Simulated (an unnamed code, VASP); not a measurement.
# PbF2 in VASP and in the unnamed code

Contents of POSCAR:

```
PbF2
1.0
    0.0000000000      2.9604388914      2.9604388914
    3.0356340392      0.0000000000      2.9604388914
    3.0356340392      2.9604388914      0.0000000000
Pb F
1 2
Direct
    0.0000000000      0.0000000000      0.0000000000
    0.2500000000      0.2500000000      0.2500000000
    0.7500000000      0.7500000000      0.7500000000
```

INCAR.step1

```
SYSTEM = PbF2
ALGO = Normal ; EDIFF = 1E-4
ENCUT = 520 ; GGA = PE
ISMEAR = 0 ; LASPH = .TRUE.
LCHARG = .FALSE. ; LREAL = .FALSE.
LWAVE = .TRUE. ; NBANDS = 21
NELM = 80 ; PREC = Accurate
SIGMA = 0.01
```

The input INCAR.step2:

```
SYSTEM = PbF2
ALGO = Normal ; EDIFF = 1E-6
ENCUT = 520 ; ISIF = 2
ISMEAR = 0 ; ISTART = 1
LASPH = .TRUE. ; LCHARG = .FALSE.
LMIXTAU = .TRUE. ; LREAL = .FALSE.
LWAVE = .FALSE. ; METAGGA = R2SCAN
NBANDS = 21 ; NELM = 80
PREC = Accurate ; SIGMA = 0.01
```

Contents of KPOINTS:

```
k-points
0
G
  8 8 8
  0 0 0
```

Input for the unnamed code:

```yaml
crystal:
  lattice:
    - [0.0, 2.9604388914, 2.9604388914]
    - [3.0356340392, 0.0, 2.9604388914]
    - [3.0356340392, 2.9604388914, 0.0]
  atoms:
    - { symbol: Pb, position: [0.0, 0.0, 0.0] }
    - { symbol: F, position: [0.25, 0.25, 0.25] }
    - { symbol: F, position: [0.75, 0.75, 0.75] }
kpoints:
  mp_grid: { grid: [8, 8, 8] }
  band_path:
    path:
      - [0.0, 0.0, 0.0]
      - [0.5, 0.0, 0.5]
      - [0.625, 0.25, 0.625]
      - [0.375, 0.375, 0.75]
      - [0.5, 0.5, 0.5]
      - [0.5, 0.25, 0.75]
      - [0.213542, -0.5, -0.286458]
    npoints: 1
hamiltonian:
  xc: r2scan
scf:
  occupations: { method: fixed }
  n_extra_bands: 4
output:
  forces: true
  stress: true
  eigenvalues: true
  write_density: true
  write_potential: true
  elf: true
  volumetric_format: npy
```

Change from the starting cell: uniaxial_x strain +2.5%.

Alike in both runs: task single point; functional r2SCAN; k mesh 8 × 8 × 8; no spin polarisation.

|  | VASP | unnamed code |
| --- | --- | --- |
| version | VASP 6.6.1 | unnamed code |
| potentials or method | VASP PAW PBE potentials, release 64 (Pb_d, F) | plane waves, PAW |
| plane-wave cutoff (eV) | 520 | 500 |
| occupations | gaussian, width 0.01 eV | fixed |
| valence electrons in the cell | 28 | 28 |

|  | VASP | unnamed code | unnamed code less VASP |
| --- | --- | --- | --- |
| gap on the k mesh at the Fermi level (eV) | 4.88 | 4.88 | 0.000 |
| pressure (GPa) | -1.9 | -1.8 | +0.09 |
| traceless stress, the component that is largest in VASP (GPa) | -0.92 | -0.93 | -0.003 |

VASP's potentials were made for PBE, not for r2SCAN.

Neither program's run includes spin-orbit coupling.

Cost of the runs:

|  | VASP | unnamed code |
| --- | --- | --- |
| wall time | not given | 3 s |
| run on | 1 core | 4 threads |
| processor | Intel Xeon Platinum 8488C (Sapphire Rapids) | Arm Neoverse V1 |
| launch command | `mpirun -np 1 vasp_std > vasp.out` | `dft run input.yaml --threads 4 --pin off --max-ram 3686MiB --backend cpu --events-out ev --progress --plain --runs-dir out` |

Each time is that of a single run on a host shared with other jobs, which can slow it. A run may also have computed things that aren't shown. The unnamed code was a development build.
